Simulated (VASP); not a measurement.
Input of a VASP 6.6.1 run:

File INCAR:

```
SYSTEM = K8Si8H23
PREC = Accurate
ENCUT = 400
EDIFF = 1E-6
ISMEAR = -1
SIGMA = 0.05
LREAL = Auto
LASPH = .True.
NELM = 120
ALGO = Normal
ISIF = 2
LWAVE = .False.
LCHARG = .False.
GGA = PE
NBANDS = 88
NELECT = 128.0
GGA_COMPAT = .False.
```

The input KPOINTS:

```
Automatic mesh
0
Gamma
  1 1 1
  0 0 0
```

The input POSCAR:

```
K8Si8H23
1.0
    0.0000000000      5.5243200000      6.9594600000
    8.9760000000      0.0000000000      6.9594600000
    8.9760000000      5.5243200000      0.0000000000
K Si H
8 8 23
Direct
    0.1299061459      0.0380666566      0.1629805805
    0.4535250100      0.1444380504      0.2307402027
    0.9790451745      0.4403321910      0.2707195024
    0.4285363249      0.5657074814      0.2683277236
    0.5151884023      0.5415602535      0.6379852010
   -0.0275773588      0.6880165308      0.6851786563
    0.4860988456      0.7349441663      0.8600758872
    0.9213158251      0.9243446141      0.8178122486
    0.4385241402      0.1552144544      0.9337895563
    0.2246007096      0.8726539624      0.5852003157
    0.2236331960      0.5864296537      1.0126456582
    0.0790322221      0.3195331838      0.5941366023
    0.9948358594      0.6518005175      0.3799396786
    0.8087385754      0.3569840525      0.0259704929
    0.7830422974      0.1381354952      0.3851376777
    0.5919796123      0.8218369769      0.1675346808
    0.5586986576      0.1930550704      0.9566552683
    0.1773934028      0.0370772602      0.3714343263
    0.1301095929      0.1524266958      0.6844159958
    0.8893966974      0.3596800988      0.5824767640
    0.3208349796      0.4074255464      0.2055646497
    0.4335165425      0.8339381164      0.5802552883
    0.3372655790      0.3512504841      0.7568600329
    0.0345317839      0.7190611673      0.1843367828
    0.1959104182     -0.0504249926      0.6921807858
    0.3692588730      0.4580754316      0.9468488108
    0.4299214605      0.7966535898      0.2074239503
    0.1064919057      0.6635678403      0.4460466873
    0.7426034204      0.4526186226      0.8470582936
    0.6325005999      0.2445789437      0.4240819298
    0.6442683737      0.5873501714      0.3505508981
    0.6605399152      0.7826755067      0.0395281475
    0.7877808182      0.9713499189      0.5884428618
    0.9961989804      0.3575411086      0.0155092479
    0.8915033705      0.8936495005      0.2125782178
    0.5359317093      0.0883121257      0.8406540062
    0.6935154856      0.4458976298      0.1222953292
    0.6860411379      1.0394088251      0.4324494636
    1.0532258700      0.3198691690      0.7509418827
```

Potentials or basis: VASP PAW PBE potentials, release 64 (K_sv, Si, H).

Run with:

```console
$ cat potpaw_PBE.64/K_sv/POTCAR potpaw_PBE.64/Si/POTCAR potpaw_PBE.64/H/POTCAR > POTCAR
$ mpirun -np 1 vasp_gam > vasp.out
```

(1) What does it give for the largest force?

## Answers

(1) 5.209 eV/Å.

Caveat: the k points lie up to 0.81 Å⁻¹ apart; the cell carries a net charge on a neutralising background, which shifts energy and pressure.

The PBE single point behind this (39 atoms in its input) took 2.5 min of wall time on one MPI rank of AMD EPYC 7R43 (Zen 3). The host was shared, so the time is rough.
